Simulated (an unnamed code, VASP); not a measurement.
## Si11O24: VASP beside the unnamed code

```
Si O
1.0
    -2.38250    4.12661    5.29600
     4.76500    0.00000    5.29600
     4.76500    8.25322    0.00000
Si O
11 24
Direct
  0.09342 0.57648 0.93239
  0.43495 0.90564 0.08051
  0.13029 0.56116 0.40717
  0.36698 0.94002 0.54629
  0.97166 0.00450 0.76064
  0.62968 0.07767 0.21748
  0.89328 0.40546 0.26664
  0.49898 0.49284 0.51403
  0.54258 0.08205 0.74866
  0.90419 0.46720 0.73816
  0.51362 0.50337 0.98660
  0.31735 0.47180 0.96016
  0.92540 0.48813 0.08348
  0.83246 0.17578 0.33842
  0.21447 0.95202 0.21008
  0.62779 0.91976 0.12875
  0.60086 0.30078 0.10483
  0.32681 0.42526 0.47697
  0.93286 0.56976 0.55499
  0.93358 0.22143 0.79452
  0.12036 0.01705 0.58960
  0.45220 0.98606 0.66447
  0.56909 0.30935 0.65430
  0.85538 0.02872 0.25348
  0.45225 0.06077 0.37331
  0.42327 0.69605 0.57406
  0.68730 0.53055 0.36407
  0.08413 0.45234 0.30092
  0.22251 0.77240 0.33829
  0.76890 0.94782 0.76454
  0.40061 0.07525 0.92317
  0.46226 0.68092 0.06968
  0.67326 0.56062 0.82403
  0.07190 0.51868 0.78997
  0.06536 0.82228 0.89331
```

Alike in both runs: functional r2SCAN; dispersion D3(BJ); k mesh 2 × 2 × 2; occupations gaussian, width 0.05 eV; no spin polarisation.

The unnamed code relaxed the structure, and its values are those at the end. VASP's run is a single point on that final structure, the one shown.

|  | VASP | unnamed code |
| --- | --- | --- |
| version | VASP 6.6.1 | unnamed code |
| potentials or method | VASP PAW PBE potentials, release 64 (Si, O) | scalar-relativistic, plane waves, PAW |
| plane-wave cutoff (eV) | 520 | 500 |
| valence electrons in the cell | 188 | 188 |

VASP gave:

```
gap on the k mesh at the Fermi level (eV) : 4.50
rms of the force components (eV/Å)        : 0.056
```

Problem. Which values does the unnamed code return?

Solution. gap on the k mesh at the Fermi level (eV): 4.53; rms of the force components (eV/Å): 0.006.

VASP's potentials were made for PBE, not for r2SCAN. The unnamed code's warnings: dispersion damping borrowed.

The k mesh is coarse, so the values compare programs but aren't converged.

Run times:

|  | VASP | unnamed code |
| --- | --- | --- |
| wall time | not given | 7.9 min |
| run on | 1 core | 4 threads |
| processor | AMD EPYC 9R45 (Zen 5) | Arm Neoverse V2 |
| launch command | `mpirun -np 1 vasp_std > vasp.out` | `dft run input.yaml --threads 4 --pin off --max-ram 10240MiB --backend cpu --events-out ev --progress --plain --runs-dir out` |

Each run was timed once on a host shared with other jobs, which can slow it. The unnamed code's time covers its whole relaxation, of 20 steps. The unnamed code was a development build. These times show the scale of the cost.
